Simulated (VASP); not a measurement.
# ZrB (P6_3/mmc) in VASP: further runs, part 2 of 2

VASP 6.6.1. The steps go on from the part before.

**3. Single point, r2SCAN**

This run uses another cell than the first one, of 15.43 Å³/atom.

File POSCAR:

```
ZrB
1.0
    3.3956423077      0.0000000000      0.0000000000
   -1.6978211538      2.9407125006      0.0000000000
    0.0000000000      0.0000000000      6.1825460212
Zr B
2 2
Direct
    0.0000000000      0.0000000000      0.0000000000
    0.0000000000      0.0000000000      0.5000000000
    0.3333333333      0.6666666667      0.2500000000
    0.6666666667      0.3333333333      0.7500000000
```

File INCAR.step1:

```
PREC = Accurate
ENCUT = 520
ISMEAR = 0
SIGMA = 0.1
LREAL = F
LASPH = T
NELM = 60
NBANDS = 23
GGA = PE
ALGO = Normal
EDIFF = 1E-4
LWAVE = T
LCHARG = F
```

File INCAR.step2:

```
PREC = Accurate
ENCUT = 520
EDIFF = 1E-7
ISMEAR = 0
SIGMA = 0.1
LREAL = F
LASPH = T
NELM = 60
ALGO = Normal
ISIF = 2
LWAVE = F
LCHARG = F
METAGGA = R2SCAN
LMIXTAU = T
NBANDS = 23
ISTART = 1
```

File KPOINTS:

```
Automatic mesh
0
Gamma
  12 12 6
```

Potentials or basis: VASP PAW PBE potentials, release 64 (Zr_sv, B).

Started as:

```bash
$ cat potpaw_PBE.64/Zr_sv/POTCAR potpaw_PBE.64/B/POTCAR > POTCAR
$ cp INCAR.step1 INCAR
$ mpirun -np 1 vasp_std > vasp.out
$ cp INCAR.step2 INCAR
$ mpirun -np 1 vasp_std > vasp.out
```

OUTCAR:

```text
PREC = Accurate
   ENCUT = 520
   EDIFF = 1E-7
   ISMEAR = 0
   LREAL = F
   LASPH = T
   NELM = 60
   ISIF = 2
   METAGGA = R2SCAN
   ISTART = 1

 ion  position               nearest neighbor table
   1  0.000  0.000  0.000-   3 2.50   4 2.50   3 2.50   4 2.50   4 2.50   3 2.50   2 3.09   2 3.09

   2  0.000  0.000  0.500-   3 2.50   4 2.50   3 2.50   4 2.50   4 2.50   3 2.50   1 3.09   1 3.09

   3  0.333  0.667  0.250-   1 2.50   2 2.50   1 2.50   2 2.50   1 2.50   2 2.50
   4  0.667  0.333  0.750-   1 2.50   2 2.50   1 2.50   2 2.50   1 2.50   2 2.50

  LATTYP: Found a hexagonal cell.
 ALAT       =     3.3956423077
 C/A-ratio  =     1.8207294706

  Lattice vectors:

 A1 = (   3.3956423077,   0.0000000000,   0.0000000000)
 A2 = (  -1.6978211538,   2.9407125006,   0.0000000000)
 A3 = (   0.0000000000,   0.0000000000,   6.1825460212)

Analysis of symmetry for initial positions (statically):
=====================================================================
 Subroutine PRICEL returns:
 Original cell was already a primitive cell.

 Routine SETGRP: Setting up the symmetry group for a
 hexagonal supercell.

 Subroutine GETGRP returns: Found 24 space group operations
 (whereof 12 operations were pure point group operations)
 out of a pool of 24 trial point group operations.

The static configuration has the point symmetry D_3d.
 The point group associated with its full space group is D_6h.

Analysis of symmetry for dynamics (positions and initial velocities):
=====================================================================
 Subroutine PRICEL returns:
 Original cell was already a primitive cell.

 Routine SETGRP: Setting up the symmetry group for a
 hexagonal supercell.

 Subroutine GETGRP returns: Found 24 space group operations
 (whereof 12 operations were pure point group operations)
 out of a pool of 24 trial point group operations.

The dynamic configuration has the point symmetry D_3d.
 The point group associated with its full space group is D_6h.

 Subroutine INISYM returns: Found 24 space group operations
 (whereof 12 operations are pure point group operations),
 and found     1 'primitive' translations

----------------------------------------------------------------------------------------

                                     Primitive cell

  volume of cell :      61.7365

  direct lattice vectors                    reciprocal lattice vectors
     3.395642308  0.000000000  0.000000000     0.294495094  0.170026822  0.000000000
    -1.697821154  2.940712501  0.000000000     0.000000000  0.340053643  0.000000000
     0.000000000  0.000000000  6.182546021     0.000000000  0.000000000  0.161745662

  length of vectors
     3.395642308  3.395642308  6.182546021     0.340053643  0.340053643  0.161745662

  position of ions in fractional coordinates (direct lattice)
     0.000000000  0.000000000  0.000000000
     0.000000000  0.000000000  0.500000000
     0.333333333  0.666666667  0.250000000
     0.666666667  0.333333333  0.750000000

  ion indices of the primitive-cell ions
   primitive index   ion index
                 1           1
                 2           2
[... 25 lines left out ...]
 ===========================================

 Found     76 irreducible k-points:

 Following reciprocal coordinates:
            Coordinates               Weight
  0.000000  0.000000  0.000000      1.000000
  0.083333  0.000000  0.000000      6.000000
  0.166667  0.000000  0.000000      6.000000
  0.250000 -0.000000  0.000000      6.000000
  0.333333  0.000000  0.000000      6.000000
  0.416667  0.000000  0.000000      6.000000
[... 16 lines left out ...]
  0.250000 -0.000000  0.166667     12.000000
  0.333333  0.000000  0.166667     12.000000
 [... further k-points ...]
   k-points           NKPTS =     76   k-points in BZ     NKDIM =     76   number of bands    NBANDS=     23
   number of dos      NEDOS =    301   number of ions     NIONS =      4
   total plane-waves  NPLWV =  37632
   dimension x,y,z NGX =    28 NGY =   28 NGZ =   48
   dimension x,y,z NGXF=    56 NGYF=   56 NGZF=   96
   ions per type =               2   2
   NGX,Y,Z   is equivalent  to a cutoff of  13.71, 13.71, 12.91 a.u.
   NGXF,Y,Z  is equivalent  to a cutoff of  27.42, 27.42, 25.81 a.u.
 SYSTEM =  unknown system
   PREC   = accura    normal or accurate (medium, high low for compatibility)
   ISTART =      1    job   : 0-new  1-cont  2-samecut
   ICHARG =      0    charge: 1-file 2-atom 10-const
   ISPIN  =      1    spin polarized calculation?
   LNONCOLLINEAR =      F non collinear calculations
   LSORBIT =      F    spin-orbit coupling
   LASPH  =      T    aspherical Exc in radial PAW
   ENCUT  =  520.0 eV  38.22 Ry    6.18 a.u.   6.31  6.31 11.50*2*pi/ulx,y,z
   NELM   =     60;   NELMIN=  2; NELMDL=  0     # of ELM steps
   EDIFF  = 0.1E-06   stopping-criterion for ELM
   LREAL  =      F    real-space projection
   EDIFFG = 0.1E-05   stopping-criterion for IOM
   NSW    =      0    number of steps for IOM
   IBRION =     -1    ionic relax: 0-MD 1-quasi-New 2-CG
   NFREE  =      0    steps in history (QN), initial steepest desc. (CG)
   ISIF   =      2    stress and relaxation
   ISYM   =      2    0-nonsym 1-usesym 2-fastsym
   POTIM  = 0.5000    time-step for ionic-motion
   TEBEG  =    0.0;   TEEND  =   0.0 temperature during run
   PSTRESS=    0.0 pullay stress
   NELECT =      30.0000    total number of electrons
   NUPDOWN=      -1.0000    fix difference up-down
   EMIN   =  10.00;   EMAX   =-10.00  energy-range for DOS
   EFERMI =   0.00;   METHOD = LEGACY
   ISMEAR =     0;   SIGMA  =   0.10  broadening in eV -4-tet -1-fermi 0-gaus
   EFERMI_NEDOS =   21; number of points for ismear=-14 and -15
   IALGO  =     38    algorithm
   IMIX   =      4    mixing-type and parameters
     AMIX     =   0.40;   BMIX     =  1.00
     AMIX_MAG =   1.60;   BMIX_MAG =  1.00
  volume/ion in A,a.u.               =      15.43       104.15
  Fermi-wavevector in a.u.,A,eV,Ry     =   1.287067  2.432205 22.538629  1.656543
  Thomas-Fermi vector in A             =   2.419104
   LORBIT       =      0    0 simple, 1 ext, 2 COOP (PROOUT), +10 PAW based schemes
   METAGGA = R2SCAN    functional components
   LHFCALC =     F    Hartree Fock is set to
   AEXX    =    0.0000 exact exchange contribution
   IVDW    =     0    specifies the selected vdW correction
   LEPSILON=     F    determine dielectric tensor
   LRPA    =     F    only Hartree local field effects (RPA)
 non-spin polarized calculation
 Gauss-broadening in eV      SIGMA  =   0.10
  energy-cutoff  :      520.00
  volume of cell :       61.74
 maximum number of plane-waves:      1690
 NGX is ok and might be reduce to    28

 number of electron      30.0000000 magnetization

 Free energy of the ion-electron system (eV)
  ---------------------------------------------------
  ext. energy  EPLUGINS =         0.00000000
  ---------------------------------------------------
  free energy    TOTEN  =       -60.23026900 eV

  energy without entropy =      -60.21497255  energy(sigma->0) =      -60.22262078

 E-fermi :   7.4289     XC(G=0): -11.9810

 val. band max:        7.4142494545   @ k =   0.4167   0.0833   0.3333
 cond. band min:       7.4376456636   @ k =   0.3333   0.0000   0.0000
 fundamental gap:      0.0233962091
 Fermi energy:         7.4289040648

 k-point     1 :       0.0000    0.0000    0.0000
  band No.  band energies     occupation
      1     -42.2534      2.00000
      2     -42.1711      2.00000
      3     -20.0507      2.00000
      4     -19.4040      2.00000
      5     -19.4040      2.00000
      6     -19.3194      2.00000
[... 613 lines left out ...]
     22      13.3732      0.00000
     23      13.7254      0.00000

 [... further k-points ...]

------------------------ aborting loop because EDIFF is reached ----------------------------------------

  FORCE on cell =-STRESS in cart. coord.  units (eV):
  Direction    XX          YY          ZZ          XY          YZ          ZX
  --------------------------------------------------------------------------------------
  -------------------------------------------------------------------------------------
  Total        0.0131616      0.0131616      0.0328176      0.0000000      0.0000000      0.0000000
  in kB        0.3415676      0.3415676      0.8516772      0.0000000      0.0000000      0.0000000
  external PRESSURE =       0.5116041 kB  Pullay stress =       0.0000000 kB

 VOLUME and BASIS-vectors are now :
 -----------------------------------------------------------------------------
  energy-cutoff  :      520.00
  volume of cell :       61.74
      direct lattice vectors                 reciprocal lattice vectors
     3.395642308  0.000000000  0.000000000     0.294495094  0.170026822  0.000000000
    -1.697821154  2.940712501  0.000000000     0.000000000  0.340053643  0.000000000
     0.000000000  0.000000000  6.182546021     0.000000000  0.000000000  0.161745662

 POSITION                                       TOTAL-FORCE (eV/Angst)
 -----------------------------------------------------------------------------------
      0.00000      0.00000      0.00000        -0.000000      0.000000     -0.000000
      0.00000      0.00000      3.09127        -0.000000      0.000000     -0.000000
     -0.00000      1.96048      1.54564         0.000000     -0.000000     -0.000000
      1.69782      0.98024      4.63691        -0.000000      0.000000      0.000000
 -----------------------------------------------------------------------------------
    total drift:                               -0.000000      0.000000      0.000000

  FREE ENERGIE OF THE ION-ELECTRON SYSTEM (eV)
  ---------------------------------------------------
  free  energy   TOTEN  =       -60.2302690032 eV

  energy  without entropy=      -60.2149725541  energy(sigma->0) =      -60.22262078
```

Wall time 3.5 min (1 thread of Intel Xeon 6975P-C (Granite Rapids), shared host); peak memory 0.25 GiB.

Results:

```
Free energy            : -60.2303 eV
Pressure               : 0.1 GPa
Band gap on the k mesh : zero (bands 15 and 16 overlap by 3.04 eV)
```

Levels at points of the mesh, in eV from the Fermi level:
```
           k point  band 11  band 12  band 13  band 14  band 15  band 16  band 17  band 18  band 19  band 20
(0.00, 0.00, 0.00)    -4.08    -0.96    -0.96    -0.84     2.06     2.06     2.23     2.23     2.53     3.52
(0.50, 0.00, 0.00)    -4.12    -2.50    -1.25    -0.64    -0.60     0.38     2.11     2.11     4.40     5.11
(0.00, 0.00, 0.50)    -1.70    -1.70     0.04     0.04     0.04     0.04     3.12     3.12     3.12     3.12
(0.50, 0.00, 0.50)    -3.05    -3.05    -0.75    -0.75    -0.09    -0.09     1.43     1.43     5.34     5.34
```

Caveat: the PAW data sets were made with another functional, which shifts forces and pressure a little.

**4. Single point, r2SCAN**

File POSCAR:

```
ZrB
1.0
    3.6504417095      0.0000000000      0.0000000000
   -1.8252208548      3.1613752555      0.0000000000
    0.0000000000      0.0000000000     10.2789543830
Zr B
4 4
Direct
    0.0000000000      0.0000000000      0.0000000000
    0.3333333333      0.6666666667      0.2500000000
    0.0000000000      0.0000000000      0.5000000000
    0.6666666667      0.3333333333      0.7500000000
    0.6666666667      0.3333333333      0.1411237043
    0.6666666667      0.3333333333      0.3588762957
    0.3333333333      0.6666666667      0.6411237043
    0.3333333333      0.6666666667      0.8588762957
```

File INCAR.step1:

```
SYSTEM = ZrB
PREC = Accurate
ENCUT = 520
ISMEAR = 0
SIGMA = 0.1
LREAL = .False.
LASPH = .True.
NELM = 100
NBANDS = 40
GGA = PE
ALGO = Normal
EDIFF = 1E-4
LWAVE = .True.
LCHARG = .False.
```

File INCAR.step2:

```
SYSTEM = ZrB
PREC = Accurate
ENCUT = 520
EDIFF = 1E-6
ISMEAR = 0
SIGMA = 0.1
LREAL = .False.
LASPH = .True.
NELM = 100
ALGO = Normal
ISIF = 2
LWAVE = .False.
LCHARG = .False.
METAGGA = R2SCAN
LMIXTAU = .True.
NBANDS = 40
ISTART = 1
```

File KPOINTS:

```
regular mesh
0
Gamma
  12 12 3
  0 0 0
```

Potentials or basis: VASP PAW PBE potentials, release 64 (Zr_sv, B).

Started as:

```bash
$ cat potpaw_PBE.64/Zr_sv/POTCAR potpaw_PBE.64/B/POTCAR > POTCAR
$ cp INCAR.step1 INCAR
$ mpirun -np 1 vasp_std > vasp.out
$ cp INCAR.step2 INCAR
$ mpirun -np 1 vasp_std > vasp.out
```

OUTCAR:

```text
SYSTEM = ZrB
   PREC = Accurate
   ENCUT = 520
   EDIFF = 1E-6
   ISMEAR = 0
   LREAL = .False.
   LASPH = .True.
   NELM = 100
   ISIF = 2
   METAGGA = R2SCAN
   ISTART = 1

 ion  position               nearest neighbor table
   1  0.000  0.000  0.000-   5 2.56   8 2.56   5 2.56   8 2.56   5 2.56   8 2.56   2 3.32   4 3.32
                             2 3.32   4 3.32   4 3.32   2 3.32
   2  0.333  0.667  0.250-   5 2.39   6 2.39   5 2.39   6 2.39   5 2.39   6 2.39   1 3.32   3 3.32
                             1 3.32   3 3.32   1 3.32   3 3.32
   3  0.000  0.000  0.500-   6 2.56   7 2.56   6 2.56   7 2.56   6 2.56   7 2.56   2 3.32   4 3.32
                             2 3.32   4 3.32   4 3.32   2 3.32
   4  0.667  0.333  0.750-   7 2.39   8 2.39   7 2.39   8 2.39   7 2.39   8 2.39   1 3.32   3 3.32
                             1 3.32   3 3.32   1 3.32   3 3.32
   5  0.667  0.333  0.141-   2 2.39   2 2.39   2 2.39   1 2.56   1 2.56   1 2.56
   6  0.667  0.333  0.359-   2 2.39   2 2.39   2 2.39   3 2.56   3 2.56   3 2.56
   7  0.333  0.667  0.641-   4 2.39   4 2.39   4 2.39   3 2.56   3 2.56   3 2.56
   8  0.333  0.667  0.859-   4 2.39   4 2.39   4 2.39   1 2.56   1 2.56   1 2.56

  LATTYP: Found a hexagonal cell.
 ALAT       =     3.6504417095
 C/A-ratio  =     2.8158111267

  Lattice vectors:

 A1 = (   3.6504417095,   0.0000000000,   0.0000000000)
 A2 = (  -1.8252208548,   3.1613752555,   0.0000000000)
 A3 = (   0.0000000000,   0.0000000000,  10.2789543830)

Analysis of symmetry for initial positions (statically):
=====================================================================
 Subroutine PRICEL returns:
 Original cell was already a primitive cell.

 Routine SETGRP: Setting up the symmetry group for a
 hexagonal supercell.

 Subroutine GETGRP returns: Found 24 space group operations
 (whereof 12 operations were pure point group operations)
 out of a pool of 24 trial point group operations.

The static configuration has the point symmetry D_3d.
 The point group associated with its full space group is D_6h.

Analysis of symmetry for dynamics (positions and initial velocities):
=====================================================================
 Subroutine PRICEL returns:
 Original cell was already a primitive cell.
[... 151 lines left out ...]
   LRPA    =     F    only Hartree local field effects (RPA)
 non-spin polarized calculation
 Gauss-broadening in eV      SIGMA  =   0.10
  energy-cutoff  :      520.00
  volume of cell :      118.62
 maximum number of plane-waves:      3207
 NGX is ok and might be reduce to    28

 number of electron      60.0000000 magnetization

 Free energy of the ion-electron system (eV)
  ---------------------------------------------------
  ext. energy  EPLUGINS =         0.00000000
  ---------------------------------------------------
  free energy    TOTEN  =      -124.38237046 eV

  energy without entropy =     -124.37346454  energy(sigma->0) =     -124.37791750

 E-fermi :   7.7070     XC(G=0): -12.2376

 val. band max:        7.6403731043   @ k =   0.3333   0.0000   0.3333
 cond. band min:       7.7141602862   @ k =   0.0833   0.0833   0.0000
 fundamental gap:      0.0737871819
 Fermi energy:         7.7070041240

 k-point     1 :       0.0000    0.0000    0.0000
  band No.  band energies     occupation
      1     -42.0502      2.00000
      2     -42.0455      2.00000
      3     -41.5167      2.00000
      4     -41.5115      2.00000
      5     -19.5615      2.00000
      6     -19.3796      2.00000
[... 1021 lines left out ...]
     39      12.2620      0.00000
     40      12.5193      0.00000

 [... further k-points ...]

------------------------ aborting loop because EDIFF is reached ----------------------------------------

  FORCE on cell =-STRESS in cart. coord.  units (eV):
  Direction    XX          YY          ZZ          XY          YZ          ZX
  --------------------------------------------------------------------------------------
  -------------------------------------------------------------------------------------
  Total        0.0614136      0.0614136     -0.0012311     -0.0000000     -0.0000000      0.0000000
  in kB        0.8294781      0.8294781     -0.0166284     -0.0000000     -0.0000000      0.0000000
  external PRESSURE =       0.5474426 kB  Pullay stress =       0.0000000 kB

 VOLUME and BASIS-vectors are now :
 -----------------------------------------------------------------------------
  energy-cutoff  :      520.00
  volume of cell :      118.62
      direct lattice vectors                 reciprocal lattice vectors
     3.650441709  0.000000000  0.000000000     0.273939452  0.158159016  0.000000000
    -1.825220855  3.161375255  0.000000000     0.000000000  0.316318032  0.000000000
     0.000000000  0.000000000 10.278954383     0.000000000  0.000000000  0.097286160

 POSITION                                       TOTAL-FORCE (eV/Angst)
 -----------------------------------------------------------------------------------
      0.00000      0.00000      0.00000         0.000000     -0.000000     -0.000000
     -0.00000      2.10758      2.56974        -0.000000      0.000000     -0.000000
      0.00000      0.00000      5.13948         0.000000     -0.000000     -0.000000
      1.82522      1.05379      7.70922         0.000000     -0.000000     -0.000000
      1.82522      1.05379      1.45060        -0.000000      0.000000     -0.000876
      1.82522      1.05379      3.68887         0.000000     -0.000000      0.000876
     -0.00000      2.10758      6.59008         0.000000      0.000000     -0.000876
     -0.00000      2.10758      8.82835         0.000000     -0.000000      0.000876
 -----------------------------------------------------------------------------------
    total drift:                               -0.000000     -0.000000      0.000000

  FREE ENERGIE OF THE ION-ELECTRON SYSTEM (eV)
  ---------------------------------------------------
  free  energy   TOTEN  =      -124.3823704621 eV

  energy  without entropy=     -124.3734645447  energy(sigma->0) =     -124.37791750
```

OUTCAR.step1:

```text
SYSTEM = ZrB
   PREC = Accurate
   ENCUT = 520
   ISMEAR = 0
   LREAL = .False.
   LASPH = .True.
   NELM = 100
[... 1283 lines left out ...]
      1.82522      1.05379      3.68887         0.000000      0.000000      0.066748
     -0.00000      2.10758      6.59008         0.000000      0.000000     -0.066748
     -0.00000      2.10758      8.82835         0.000000      0.000000      0.066748
 -----------------------------------------------------------------------------------
    total drift:                               -0.000000     -0.000000      0.000000

  FREE ENERGIE OF THE ION-ELECTRON SYSTEM (eV)
  ---------------------------------------------------
  free  energy   TOTEN  =       -64.4130153094 eV

  energy  without entropy=      -64.4004659907  energy(sigma->0) =      -64.40674065
```

It took 5.8 min on 1 thread of Intel Xeon 6975P-C (Granite Rapids), shared host; peak memory 0.34 GiB.

What came out:

| Property | Result |
| --- | --- |
| Free energy | -124.3824 eV |
| Pressure | 0.1 GPa |
| Band gap on the k mesh | zero (bands 30 and 31 overlap by 1.31 eV) |

Stress tensor (GPa, compression positive):
```
0.08 0.00 0.00
0.00 0.08 0.00
0.00 0.00 0.00
```

Levels at points of the mesh, in eV from the Fermi level:
| k point | band 28 | band 29 | band 30 | band 31 | band 32 | band 33 |
| --- | --- | --- | --- | --- | --- | --- |
| (0.00, 0.00, 0.00) | -0.80 | 0.40 | 1.07 | 1.07 | 1.74 | 1.74 |
| (0.50, 0.00, 0.00) | -0.67 | -0.67 | -0.50 | -0.23 | 0.71 | 3.00 |

Caveat: the PAW data sets were made with another functional, which shifts forces and pressure a little.

**5. Summary**

| cell | k mesh | gap on the mesh (eV) | pressure (GPa) |
| --- | --- | --- | --- |
| a = 3.594, b = 3.594, c = 5.288 Å, angles 90.0, 90.0, 120.0°, 4 atoms, atomic positions A | 12 × 12 × 6 | none | 0.1 |
| a = 3.396, b = 3.396, c = 6.183 Å, angles 90.0, 90.0, 120.0°, 4 atoms, atomic positions B | 12 × 12 × 6 | none | 0.1 |
| a = 3.650, b = 3.650, c = 10.279 Å, angles 90.0, 90.0, 120.0°, 8 atoms, atomic positions C | 12 × 12 × 3 | none | 0.1 |

Alike in all rows: task single point; level r2SCAN; potentials or basis VASP PAW PBE potentials, release 64 (Zr_sv, B); no spin polarisation; cutoff (eV) 520; smearing gaussian 0.1 eV.

Caveats: the PAW data sets were made with another functional, which shifts forces and pressure a little.

Absolute energies hang on the potentials; compare differences alone.

The gap in the log of VASP goes by the Fermi energy; the results here count the filled bands.